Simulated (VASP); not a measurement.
# BaTiO3 (P4mm) in VASP: further runs, part 2 of 2

VASP 6.6.1.

**4. Electric field gradients, PBE (equal xx and yy strain of -2 %)**

The input, INCAR:

```
SYSTEM = BaTiO3
PREC     = Accurate       ! precision mode
ENCUT    = 1000           ! plane-wave cutoff, eV
EDIFF    = 1E-8           ! SCF threshold, eV
ISMEAR   = -1             ! smearing method
SIGMA    = 0.08           ! smearing width, eV
LREAL    = .FALSE.        ! projectors in reciprocal space
LASPH    = .TRUE.         ! aspherical terms in the spheres
NELM     = 120            ! most SCF steps
ALGO     = Normal         ! electronic algorithm
ISIF     = 2              ! what is computed and relaxed
LWAVE    = .FALSE.        ! write WAVECAR
LCHARG   = .FALSE.        ! write CHGCAR
GGA      = PE             ! functional
LEFG     = .TRUE.       
NBANDS   = 28             ! bands
GGA_COMPAT= .FALSE.
```

The input, KPOINTS:

```
Automatic mesh
0
G
  7 7 7
  0 0 0
```

The input, POSCAR:

```
BaTiO3
1.0
    3.9198040000      0.0000000000      0.0000000000
    0.0000000000      3.9198040000      0.0000000000
    0.0000000000      0.0000000000      4.0180000000
Ba Ti O
1 1 3
Direct
    0.0000000000      0.0000000000      0.0000000000
    0.5000000000      0.5000000000      0.4820000000
    0.5000000000      0.5000000000      0.0160000000
    0.5000000000      0.0000000000      0.5150000000
    0.0000000000      0.5000000000      0.5150000000
```

Potentials or basis: VASP PAW PBE potentials, release 64 (Ba_sv, Ti_sv, O_h).

On the command line:

```bash
$ cat potpaw_PBE.64/Ba_sv/POTCAR potpaw_PBE.64/Ti_sv/POTCAR potpaw_PBE.64/O_h/POTCAR > POTCAR
$ mpirun -np 1 vasp_std > vasp.out
```

OUTCAR:

```text
SYSTEM = BaTiO3
   PREC = Accurate
   ENCUT = 1000
   EDIFF = 1E-8
   ISMEAR = -1
   LREAL = .FALSE.
   LASPH = .TRUE.
   NELM = 120
   ISIF = 2
   GGA = PE

 ion  position               nearest neighbor table
   1  0.000  0.000  0.000-   4 2.76   5 2.76   5 2.76   4 2.76   3 2.77   3 2.77   3 2.77   3 2.77
                             4 2.85   5 2.85   5 2.85   4 2.85   2 3.38   2 3.38   2 3.38   2 3.38
   2  0.500  0.500  0.482-   3 1.87   4 1.96   5 1.96   4 1.96   5 1.96   3 2.15   1 3.38   1 3.38
                             1 3.38   1 3.38   1 3.47   1 3.47   1 3.47   1 3.47
   3  0.500  0.500  0.016-   2 1.87   2 2.15   1 2.77   1 2.77   1 2.77   1 2.77
   4  0.500  0.000  0.515-   2 1.96   2 1.96   1 2.76   1 2.76   1 2.85   1 2.85
   5  0.000  0.500  0.515-   2 1.96   2 1.96   1 2.76   1 2.76   1 2.85   1 2.85

  LATTYP: Found a simple tetragonal cell.
[... 983 lines left out ...]
   4     -13.326    21.138    -7.811    -0.000     0.000    -0.000
   5      21.138   -13.326    -7.811    -0.000    -0.000     0.000
---------------------------------------------------------------------

 Electric field gradients after diagonalization (V/A^2)
 (convention: |V_zz| > |V_xx| > |V_yy|)
----------------------------------------------------------------------
 ion       V_xx      V_yy      V_zz     asymmetry (V_yy - V_xx)/ V_zz
----------------------------------------------------------------------
   1      -0.114    -0.114     0.228       0.000
   2      -7.851    -7.851    15.702       0.000
   3      -9.567    -9.567    19.134       0.000
   4     -13.326    -7.811    21.138       0.261
   5     -13.326    -7.811    21.138       0.261
----------------------------------------------------------------------

           NMR quadrupolar parameters

 Cq : quadrupolar parameter    Cq=e*Q*V_zz/h
 eta: asymmetry parameters     (V_yy - V_xx)/ V_zz
 Q  : nuclear electric quadrupole moment in mb (millibarn)
----------------------------------------------------------------------
 ion       Cq(MHz)       eta       Q (mb)
----------------------------------------------------------------------
   1       0.001       0.000       1.000
   2       0.038       0.000       1.000
   3       0.046       0.000       1.000
   4       0.051       0.261       1.000
   5       0.051       0.261       1.000
----------------------------------------------------------------------
```

OSZICAR:

```text
N       E                     dE             d eps       ncg     rms          rms(c)
DAV:   1     0.620463794852E+03    0.62046E+03   -0.30459E+04  2240   0.253E+03
DAV:   2     0.643514117213E+02   -0.55611E+03   -0.53036E+03  2344   0.580E+02
[... 10 lines left out ...]
DAV:  13    -0.398733538520E+02    0.48171E-04   -0.45008E-04  2800   0.237E-01    0.326E-02
DAV:  14    -0.398733566359E+02   -0.27839E-05   -0.12615E-04  3204   0.896E-02    0.181E-02
DAV:  15    -0.398733539668E+02    0.26691E-05   -0.34076E-05  2992   0.581E-02    0.110E-02
DAV:  16    -0.398733536812E+02    0.28557E-06   -0.41598E-06  2604   0.199E-02    0.231E-03
DAV:  17    -0.398733535681E+02    0.11311E-06   -0.36017E-07  3264   0.473E-03    0.843E-04
DAV:  18    -0.398733536766E+02   -0.10846E-06   -0.12895E-07  2592   0.296E-03    0.297E-04
DAV:  19    -0.398733536749E+02    0.16294E-08   -0.77527E-09  1552   0.865E-04
   1 F= -.39873354E+02 E0= -.39873353E+02  d E =-.653213E-06
```

stdout:

```text
POSCAR found type information on POSCAR BaTiO
 POSCAR found :  3 types and       5 ions
 scaLAPACK will be used
 LDA part: xc-table for (Slater+PW92), standard interpolation
 POSCAR, INCAR and KPOINTS ok, starting setup
 FFT: planning ... GRIDC
 FFT: planning ... GRID_SOFT
 FFT: planning ... GRID
 WAVECAR not read
 entering main loop
ion   1

ion   2

ion   3

ion   4

ion   5
```

Wall time 7.9 min (1 thread of AMD EPYC 7R43 (Zen 3), shared host); peak memory 0.32 GiB.

Results:

- Free energy: -39.8734 eV
- Pressure: 12.5 GPa
- Largest force: 0.233 eV/Å
- Band gap on the k mesh: 1.97 eV (least direct gap 2.19 eV)
- Largest electric field gradient by atom: Ba +0.2; Ti +15.7; O +19.1, +21.1 (each value once) V/Å²

Forces on the atoms (eV/Å):
```
Ba   0.000  0.000 -0.061
Ti   0.000  0.000  0.082
O    0.000  0.000  0.233
O    0.000  0.000 -0.127
O    0.000  0.000 -0.127
```

Stress tensor (GPa, compression positive):
```
13.47  0.00  0.00
 0.00 13.47  0.00
 0.00  0.00 10.49
```

Electric field gradients, principal values (V/Å²):
```
atom   least   middle  greatest (by size)
1 Ba  -0.114   -0.114               0.228
2 Ti  -7.851   -7.851              15.702
 3 O  -9.567   -9.567              19.134
 4 O  -7.811  -13.326              21.138
 5 O  -7.811  -13.326              21.138
```

Caveat: the cell differs from its parent crystal (equal xx and yy strain of -2 %); the cell stands under pressure; without QUAD_EFG the Cq values of the log hold for a quadrupole moment of 1 mb, not for the nuclei; spin-orbit coupling is left out, which moves the levels of the heavy elements. A k mesh can miss the band edges.

**5. Overview**

| cell | gap on the mesh (eV) | pressure (GPa) | largest force (eV/Å) |
| --- | --- | --- | --- |
| a = 3.973, b = 3.973, c = 3.991 Å, 5 atoms | 1.92 | 8.3 | 0.18 |
| a = 4.000, b = 4.000, c = 4.018 Å, 5 atoms | 1.88 | 4.5 | 0.33 |
| a = 3.920, b = 3.920, c = 4.018 Å, 5 atoms | 1.97 | 12.5 | 0.23 |

Alike in all rows: task electric field gradients; level PBE; potentials or basis VASP PAW PBE potentials, release 64 (Ba_sv, Ti_sv, O_h); no spin polarisation; k mesh 7 × 7 × 7; cutoff (eV) 1000; smearing fermi-dirac 0.08 eV.

Caveats: the cell stands under pressure; spin-orbit coupling is left out, which moves the levels of the heavy elements.

Total energies depend on the potentials used, so only differences within one code and one set of settings carry meaning.
